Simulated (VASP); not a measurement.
# Mg16O15 (a cell with a defect) in VASP: settings compared

Aim: see how the results for Mg16O15 (a cell with a defect) move with the level of theory and the settings. Levels: LDA, PBE. Tasks: single point.

Program: VASP 6.6.1. These are calculated values, not measurements. Logs are shortened: lines on timing, memory, paths and dates and some standing lists are left out, and cuts for length are marked.

## 1. The cell of the first run

The cell holds a defect, 31 atoms: a = 7.369 Å, b = 7.369 Å, c = 7.369 Å, α = 109.47°, β = 109.47°, γ = 109.47°.

## 2. Single point, LDA

Contents of INCAR:

```
PREC = Accurate ; ENCUT = 520
EDIFF = 1E-6 ; ISMEAR = -1
SIGMA = 0.01 ; LREAL = Auto
LASPH = T ; NELM = 120
ALGO = Normal ; ISIF = 2
LWAVE = F ; LCHARG = T
GGA = CA ; LELF = T
LVHAR = T ; NBANDS = 82
GGA_COMPAT = F
```

Contents of KPOINTS:

```
Automatic mesh
0
Gamma
  1 1 1
  0.25 0.25 0.25
```

Contents of POSCAR:

```
Mg16O15
1.0
   -4.2543812300      4.2543812300      4.2543812300
    4.2543812300     -4.2543812300      4.2543812300
    4.2543812300      4.2543812300     -4.2543812300
Mg O
16 15
Direct
    0.0000258600      0.0003546900      0.0001591800
    0.0000885500      0.2503973300      0.7501849500
    0.0000913100      0.5004220400      0.5001787100
    0.0000716100      0.7503605300      0.2501051000
    0.2501248900      0.0004313800      0.7502605700
    0.2490384400      0.2493307500      0.5001697000
    0.2489728000      0.5002989600      0.2490828400
    0.2500620500      0.7503566300      0.0001880000
    0.5000921000      0.0003722000      0.5002474300
    0.5000567000      0.2493552100      0.2491743400
    0.5001365400      0.5003904300      0.0002381900
    0.5001005100      0.7514790100      0.7512902200
    0.7501049600      0.0004274600      0.2502299500
    0.7500710900      0.2503398900      0.0002076900
    0.7510846700      0.5003116400      0.7511384700
    0.7511979000      0.7514886300      0.5001719300
    0.0000452000      0.0003452800      0.5001591500
   -0.0016723400      0.2494740900      0.2493037300
   -0.0000249800      0.5002279100      0.0000900500
    0.0016221000      0.7511481200      0.7509399700
    0.2491644900     -0.0013518500      0.2492788400
    0.2492277200      0.2495485000     -0.0014231800
    0.2492174400      0.5003541500      0.7509790400
    0.2492379800      0.7511615100      0.5001659900
    0.5000178000      0.0003464200      0.0001959500
    0.5000848000      0.2495323300      0.7510628100
    0.5000645200      0.7511401500      0.2493733300
    0.7508211900      0.0019120000      0.7509604500
    0.7508740600      0.2495198900      0.5001873200
    0.7508669700      0.5003772800      0.2493451400
    0.7507955600      0.7511374700      0.0017798100
```

Potentials or basis: VASP PAW LDA potentials, release 64 (Mg, O).

Command:

```bash
> cat potpaw_LDA.64/Mg/POTCAR potpaw_LDA.64/O/POTCAR > POTCAR
> mpirun -np 1 vasp_std > vasp.out
```

OUTCAR:

```text
PREC = Accurate
   ENCUT = 520
   EDIFF = 1E-6
   ISMEAR = -1
   LREAL = Auto
   LASPH = T
   NELM = 120
   ISIF = 2
   GGA = CA

 ion  position               nearest neighbor table
   1  0.000  0.000  0.000-  28 2.13  18 2.13  21 2.13  22 2.13  20 2.13  31 2.13  12 3.01  14 3.01
                             4 3.01   7 3.01  16 3.01  13 3.01   5 3.01   6 3.01   2 3.01  10 3.01
   2  0.000  0.250  0.750-  23 2.12  29 2.12  22 2.12  28 2.12  19 2.13  17 2.13   7 3.00  16 3.00
                            15 3.00   6 3.00  13 3.01   8 3.01   9 3.01   5 3.01   1 3.01   3 3.01
   3  0.000  0.500  0.500-  24 2.13  20 2.13  23 2.13  30 2.13  18 2.13  29 2.13  16 3.01  15 3.01
                            14 3.01   7 3.01  13 3.01   8 3.01   5 3.01  12 3.01   4 3.01   2 3.01
   4  0.000  0.750  0.250-  21 2.12  31 2.12  24 2.12  30 2.12  19 2.13  17 2.13  16 3.00   7 3.00
                            15 3.00   6 3.00   8 3.01  11 3.01   1 3.01   3 3.01   9 3.01  14 3.01
   5  0.250  0.000  0.750-  26 2.12  22 2.12  20 2.12  24 2.12  25 2.13  17 2.13  10 3.00  16 3.00
                            12 3.00   6 3.00  14 3.01  11 3.01   9 3.01   1 3.01   8 3.01   2 3.01
   6  0.249  0.249  0.500-  17 2.12  23 2.13  21 2.13  18 2.13  26 2.13  13 3.00   2 3.00   4 3.00
                             5 3.00   1 3.01   9 3.01   3 3.01  11 3.01  10 3.02  15 3.02   7 3.02
   7  0.249  0.500  0.249-  19 2.12  22 2.13  27 2.13  24 2.13  18 2.13   2 3.00  14 3.00   8 3.00
                             4 3.00   1 3.01   3 3.01  11 3.01   9 3.01  10 3.02   6 3.02  12 3.02
   8  0.250  0.750  0.000-  21 2.12  23 2.12  27 2.12  20 2.12  25 2.13  19 2.13  12 3.00   7 3.00
                            15 3.00  10 3.00   4 3.01   2 3.01   5 3.01   3 3.01   1 3.01  11 3.01
   9  0.500  0.000  0.500-  28 2.13  26 2.13  24 2.13  29 2.13  27 2.13  21 2.13  12 3.01  15 3.01
[... 16 lines left out ...]
  18  0.998  0.249  0.249-  13 2.12  14 2.12   1 2.13   3 2.13   7 2.13   6 2.13
  19  1.000  0.500  0.000-   7 2.12  15 2.12   2 2.13  14 2.13   4 2.13   8 2.13
  20  0.002  0.751  0.751-   5 2.12   8 2.12   3 2.13   1 2.13  16 2.13  15 2.13
  21  0.249  0.999  0.249-   4 2.12   8 2.12   1 2.13   9 2.13   6 2.13  10 2.13
  22  0.249  0.250  0.999-   5 2.12   2 2.12   1 2.13  11 2.13   7 2.13  10 2.13
  23  0.249  0.500  0.751-   2 2.12   8 2.12   3 2.13  11 2.13   6 2.13  12 2.13
  24  0.249  0.751  0.500-   4 2.12   5 2.12   3 2.13   9 2.13  12 2.13   7 2.13
  25  0.500  0.000  0.000-  12 2.12  10 2.12   5 2.13   8 2.13  14 2.13  13 2.13
  26  0.500  0.250  0.751-   5 2.12  14 2.12  11 2.13   9 2.13  15 2.13   6 2.13
  27  0.500  0.751  0.249-   8 2.12  13 2.12  11 2.13   9 2.13  16 2.13   7 2.13
  28  0.751  0.002  0.751-  14 2.12   2 2.12   9 2.13   1 2.13  12 2.13  16 2.13
  29  0.751  0.250  0.500-  13 2.12   2 2.12   9 2.13   3 2.13  15 2.13  10 2.13
  30  0.751  0.500  0.249-  14 2.12   4 2.12  11 2.13   3 2.13  16 2.13  10 2.13
  31  0.751  0.751  0.002-   4 2.12  13 2.12  11 2.13   1 2.13  12 2.13  15 2.13

  LATTYP: Found a body centered cubic cell.
 ALAT       =     8.5087624600

  Lattice vectors:

 A1 = (  -4.2543812300,   4.2543812300,   4.2543812300)
 A2 = (   4.2543812300,  -4.2543812300,   4.2543812300)
 A3 = (   4.2543812300,   4.2543812300,  -4.2543812300)

Analysis of symmetry for initial positions (statically):
=====================================================================
 Subroutine PRICEL returns:
 Original cell was already a primitive cell.

 Routine SETGRP: Setting up the symmetry group for a
 body centered cubic supercell.

 Subroutine GETGRP returns: Found  1 space group operations
 (whereof  1 operations were pure point group operations)
 out of a pool of 48 trial point group operations.

The static configuration has the point symmetry C_1 .

Analysis of symmetry for dynamics (positions and initial velocities):
=====================================================================
 Subroutine PRICEL returns:
 Original cell was already a primitive cell.

 Routine SETGRP: Setting up the symmetry group for a
 body centered cubic supercell.

 Subroutine GETGRP returns: Found  1 space group operations
 (whereof  1 operations were pure point group operations)
 out of a pool of 48 trial point group operations.

The dynamic configuration has the point symmetry C_1 .

 Subroutine INISYM returns: Found  1 space group operations
 (whereof  1 operations are pure point group operations),
 and found     1 'primitive' translations

----------------------------------------------------------------------------------------

                                     Primitive cell

  volume of cell :     308.0131

  direct lattice vectors                    reciprocal lattice vectors
    -4.254381230  4.254381230  4.254381230     0.000000000  0.117525904  0.117525904
     4.254381230 -4.254381230  4.254381230     0.117525904  0.000000000  0.117525904
     4.254381230  4.254381230 -4.254381230     0.117525904  0.117525904  0.000000000
[... 78 lines left out ...]

 Generating k-lattice:

  Cartesian coordinates                     Fractional coordinates (reciprocal lattice)
     0.000000000  0.117525904  0.117525904     1.000000000  0.000000000  0.000000000
     0.117525904  0.000000000  0.117525904     0.000000000  1.000000000  0.000000000
     0.117525904  0.117525904  0.000000000     0.000000000  0.000000000  1.000000000

  Length of vectors
     0.166206727  0.166206727  0.166206727

  Shift w.r.t. Gamma in fractional coordinates (k-lattice)
     0.250000000  0.250000000  0.250000000

 Subroutine IBZKPT returns following result:
 ===========================================

 Found      1 irreducible k-points:

 Following reciprocal coordinates:
            Coordinates               Weight
  0.250000  0.250000  0.250000      2.000000
   k-points           NKPTS =      1   k-points in BZ     NKDIM =      1   number of bands    NBANDS=     82
   number of dos      NEDOS =    301   number of ions     NIONS =     31
   total plane-waves  NPLWV = 175616
   dimension x,y,z NGX =    56 NGY =   56 NGZ =   56
   dimension x,y,z NGXF=   112 NGYF=  112 NGZF=  112
   ions per type =              16  15
   NGX,Y,Z   is equivalent  to a cutoff of  12.63, 12.63, 12.63 a.u.
   NGXF,Y,Z  is equivalent  to a cutoff of  25.27, 25.27, 25.27 a.u.
 SYSTEM =  unknown system
   PREC   = accura    normal or accurate (medium, high low for compatibility)
   ISTART =      0    job   : 0-new  1-cont  2-samecut
   ICHARG =      2    charge: 1-file 2-atom 10-const
   ISPIN  =      1    spin polarized calculation?
   LNONCOLLINEAR =      F non collinear calculations
   LSORBIT =      F    spin-orbit coupling
   LASPH  =      T    aspherical Exc in radial PAW
   ENCUT  =  520.0 eV  38.22 Ry    6.18 a.u.  13.70 13.70 13.70*2*pi/ulx,y,z
   NELM   =    120;   NELMIN=  2; NELMDL= -5     # of ELM steps
   EDIFF  = 0.1E-05   stopping-criterion for ELM
   LREAL  =      T    real-space projection
   EDIFFG = 0.1E-04   stopping-criterion for IOM
   NSW    =      0    number of steps for IOM
   IBRION =     -1    ionic relax: 0-MD 1-quasi-New 2-CG
   NFREE  =      0    steps in history (QN), initial steepest desc. (CG)
   ISIF   =      2    stress and relaxation
   ISYM   =      2    0-nonsym 1-usesym 2-fastsym
   POTIM  = 0.5000    time-step for ionic-motion
   TEBEG  =    0.0;   TEEND  =   0.0 temperature during run
   PSTRESS=    0.0 pullay stress
   NELECT =     122.0000    total number of electrons
   NUPDOWN=      -1.0000    fix difference up-down
   EMIN   =  10.00;   EMAX   =-10.00  energy-range for DOS
   EFERMI =   0.00;   METHOD = LEGACY
   ISMEAR =    -1;   SIGMA  =   0.01  broadening in eV -4-tet -1-fermi 0-gaus
   EFERMI_NEDOS =   21; number of points for ismear=-14 and -15
   IALGO  =     38    algorithm
   IMIX   =      4    mixing-type and parameters
     AMIX     =   0.40;   BMIX     =  1.00
     AMIX_MAG =   1.60;   BMIX_MAG =  1.00
  volume/ion in A,a.u.               =       9.94        67.05
  Fermi-wavevector in a.u.,A,eV,Ry     =   1.202278  2.271977 19.666858  1.445473
  Thomas-Fermi vector in A             =   2.338064
   LORBIT       =      0    0 simple, 1 ext, 2 COOP (PROOUT), +10 PAW based schemes
   GGA     = CA    functional components
   LHFCALC =     F    Hartree Fock is set to
   AEXX    =    0.0000 exact exchange contribution
   IVDW    =     0    specifies the selected vdW correction
   LEPSILON=     F    determine dielectric tensor
   LRPA    =     F    only Hartree local field effects (RPA)
 non-spin polarized calculation
  energy-cutoff  :      520.00
  volume of cell :      308.01
 maximum number of plane-waves:      8280
 NGX is ok and might be reduce to    54
   NGX = 27   NGY = 27   NGZ = 27

 number of electron     122.0000045 magnetization

 Free energy of the ion-electron system (eV)
  ---------------------------------------------------
  ext. energy  EPLUGINS =         0.00000000
  ---------------------------------------------------
  free energy    TOTEN  =      -201.43223140 eV

  energy without entropy =     -201.43223140  energy(sigma->0) =     -201.43223140

 E-fermi :   5.2662     XC(G=0): -11.3119

 val. band max:        5.0102626797   @ k =   0.2500   0.2500   0.2500
 cond. band min:       8.6009298451   @ k =   0.2500   0.2500   0.2500
 fundamental gap:      3.5906671654
 Fermi energy:         5.2661953421

 k-point     1 :       0.2500    0.2500    0.2500
  band No.  band energies     occupation
      1     -13.7976      2.00000
      2     -13.7969      2.00000
      3     -13.7967      2.00000
      4     -13.5888      2.00000
      5     -12.9953      2.00000
      6     -12.9952      2.00000
[... 65 lines left out ...]
     72      11.8188      0.00000
     73      11.8192      0.00000
 [bands above 73 left out]

------------------------ aborting loop because EDIFF is reached ----------------------------------------

  FORCE on cell =-STRESS in cart. coord.  units (eV):
  Direction    XX          YY          ZZ          XY          YZ          ZX
  --------------------------------------------------------------------------------------
  -------------------------------------------------------------------------------------
  Total      -19.9138642    -19.9146876    -19.9122707     -0.0012268      0.0007192      0.0008689
  in kB     -103.5850120   -103.5892947   -103.5767230     -0.0063813      0.0037411      0.0045199
  external PRESSURE =    -103.5836766 kB  Pullay stress =       0.0000000 kB

 VOLUME and BASIS-vectors are now :
 -----------------------------------------------------------------------------
  energy-cutoff  :      520.00
  volume of cell :      308.01
      direct lattice vectors                 reciprocal lattice vectors
    -4.254381230  4.254381230  4.254381230     0.000000000  0.117525904  0.117525904
     4.254381230 -4.254381230  4.254381230     0.117525904  0.000000000  0.117525904
     4.254381230  4.254381230 -4.254381230     0.117525904  0.117525904  0.000000000

 POSITION                                       TOTAL-FORCE (eV/Angst)
 -----------------------------------------------------------------------------------
      0.00208     -0.00072      0.00094        -0.002158      0.000427     -0.001335
      4.25648      2.12666     -2.12591        -0.001176      0.000108     -0.001594
      4.25655     -0.00065      0.00142        -0.000743      0.000636     -0.002043
      4.25606     -2.12797      2.12858         0.001712      0.001476     -0.003327
      2.12960      4.25419     -2.12593        -0.002901     -0.002948     -0.002442
      2.12916      2.12667     -0.00766         0.002726     -0.000100     -0.198917
[... 23 lines left out ...]
     -0.00487      2.12649      4.26246        -0.006524      0.003094      0.004041
      0.00903      0.00612      6.38222         0.003922      0.008648      0.003730
 -----------------------------------------------------------------------------------
    total drift:                               -0.019256      0.004205     -0.010279

  FREE ENERGIE OF THE ION-ELECTRON SYSTEM (eV)
  ---------------------------------------------------
  free  energy   TOTEN  =      -201.4322313996 eV

  energy  without entropy=     -201.4322313996  energy(sigma->0) =     -201.43223140
```

Run time: 70 s. Hardware: 1 thread of Intel Xeon (Emerald Rapids), shared host; peak memory 0.32 GiB.

Results:

| Quantity | Value |
| --- | --- |
| Free energy | -201.4322 eV |
| Pressure | -10.4 GPa |
| Largest force | 0.199 eV/Å |
| Band gap on the k mesh | 3.59 eV |

Forces in eV/Å, atoms in the order of the input:
```
Mg  -0.002  0.000 -0.001
Mg  -0.001  0.000 -0.002
Mg  -0.001  0.001 -0.002
Mg   0.002  0.001 -0.003
Mg  -0.003 -0.003 -0.002
Mg   0.003  0.000 -0.199
Mg   0.003 -0.196  0.003
Mg  -0.001  0.000  0.000
Mg  -0.003 -0.002 -0.001
Mg  -0.198  0.000  0.000
Mg   0.000 -0.004 -0.001
Mg   0.195 -0.001 -0.003
Mg  -0.002 -0.001 -0.004
Mg   0.000 -0.003  0.001
Mg   0.005  0.198 -0.001
Mg   0.001 -0.001  0.193
O    0.000  0.001  0.002
O    0.001 -0.003 -0.003
O    0.004  0.001  0.005
O    0.000  0.009  0.007
O   -0.002  0.003 -0.004
O   -0.007 -0.005  0.001
O    0.005  0.001 -0.006
O    0.006 -0.007  0.000
O    0.000  0.001  0.002
O   -0.003  0.001 -0.005
O    0.001 -0.008  0.006
O    0.007  0.001  0.009
O   -0.005  0.002  0.000
O   -0.007  0.003  0.004
O    0.004  0.009  0.004
```

Caveat: the k points lie up to 1.04 Å⁻¹ apart.

## 3. Single point, PBE

Contents of INCAR:

```
PREC = Accurate
ENCUT = 520
EDIFF = 1E-6
ISMEAR = -1
SIGMA = 0.01
LREAL = Auto
LASPH = True
NELM = 120
ALGO = Normal
ISIF = 2
LWAVE = False
LCHARG = False
GGA = PE
NBANDS = 82
NELECT = 120.0
GGA_COMPAT = False
```

KPOINTS is that of step 2.

Contents of POSCAR:

```
Mg16O15
1.0
   -4.2543812300      4.2543812300      4.2543812300
    4.2543812300     -4.2543812300      4.2543812300
    4.2543812300      4.2543812300     -4.2543812300
Mg O
16 15
Direct
   -0.0007307718      0.0006021353      0.0006311048
   -0.0007380324      0.2504819180      0.7506119676
   -0.0007530434      0.5005512354      0.5005407771
   -0.0007161266      0.7505119714      0.2505968648
    0.2491704690      0.0005645064      0.7505767299
    0.2302273523      0.2316025351      0.5005741674
    0.2303544962      0.5005422272      0.2317197445
    0.2493073648      0.7506121958      0.0007238348
    0.4992032865      0.0004795952      0.5005403254
    0.4993151093      0.2316942228      0.2316773048
    0.4992562960      0.5005670965      0.0006824040
    0.4990681687      0.7694487389      0.7694870248
    0.7491997562      0.0005675716      0.2505855687
    0.7493099666      0.2505793486      0.0006798098
    0.7682177327      0.5004671046      0.7695072254
    0.7681089808      0.7693480819      0.5004093195
   -0.0008173431      0.0004725133      0.5005153794
    0.0078861293      0.2548465600      0.2549204044
   -0.0006854338      0.5005574459      0.0006489399
   -0.0094530309      0.7461633017      0.7462566833
    0.2536156957      0.0093150815      0.2549846166
    0.2535611340      0.2548678895      0.0092473705
    0.2535807289      0.5005360686      0.7462458274
    0.2535473393      0.7462518159      0.5006197062
    0.4992166161      0.0005815066      0.0005858517
    0.4992537352      0.2549083357      0.7462256891
    0.4992591543      0.7462367535      0.2548888411
    0.7448531255     -0.0081952238      0.7462191850
    0.7449223955      0.2548792254      0.5006048175
    0.7449244689      0.5005307709      0.2548900613
    0.7448845489      0.7461690721     -0.0081325814
```

Potentials or basis: VASP PAW PBE potentials, release 64 (Mg, O).

Command:

```bash
> cat potpaw_PBE.64/Mg/POTCAR potpaw_PBE.64/O/POTCAR > POTCAR
> mpirun -np 1 vasp_std > vasp.out
```

Run time: 74 s. Hardware: 1 thread of Intel Xeon 8481C, shared host; peak memory 0.4 GiB.

Results (log left out):

| Property | Result |
| --- | --- |
| Free energy | -189.4395 eV |
| Largest force | 0.040 eV/Å |

Forces in eV/Å, atoms in the order of the input:
```
Mg  -0.007 -0.002 -0.008
Mg   0.001 -0.005  0.001
Mg   0.005  0.006 -0.004
Mg   0.002 -0.007  0.003
Mg  -0.002  0.004  0.002
Mg  -0.001  0.007 -0.033
Mg   0.000 -0.040  0.000
Mg  -0.005 -0.008  0.000
Mg   0.008  0.003  0.004
Mg  -0.036  0.002 -0.007
Mg  -0.010 -0.007  0.008
Mg   0.030  0.011  0.007
Mg  -0.005  0.003  0.002
Mg  -0.007 -0.007  0.000
Mg   0.006  0.031  0.000
Mg   0.011  0.008  0.034
O    0.001  0.003  0.001
O    0.003 -0.001  0.004
O   -0.001  0.001 -0.001
O    0.000 -0.002  0.004
O   -0.002  0.000 -0.002
O    0.004  0.001  0.001
O    0.002 -0.002 -0.002
O   -0.005  0.000 -0.001
O    0.000  0.003  0.000
O    0.001  0.001 -0.006
O    0.001  0.000 -0.006
O    0.001 -0.002  0.001
O   -0.002 -0.002  0.003
O    0.002  0.001 -0.003
O    0.005  0.000 -0.001
```

Levels at points of the mesh, in eV from the Fermi level:
| k point | band 56 | band 57 | band 58 | band 59 | band 60 | band 61 | band 62 | band 63 | band 64 | band 65 |
| --- | --- | --- | --- | --- | --- | --- | --- | --- | --- | --- |
| (0.25, 0.25, 0.25) | -0.37 | -0.37 | -0.31 | -0.31 | -0.31 | 2.65 | 6.32 | 6.32 | 6.32 | 7.82 |

Caveat: the k points lie up to 1.04 Å⁻¹ apart, too coarse for converged energies, forces and pressures; the cell carries a net charge on a neutralising background, which shifts energy and pressure; the cell is charged against a uniform background, so pressure and absolute levels hang on convention.
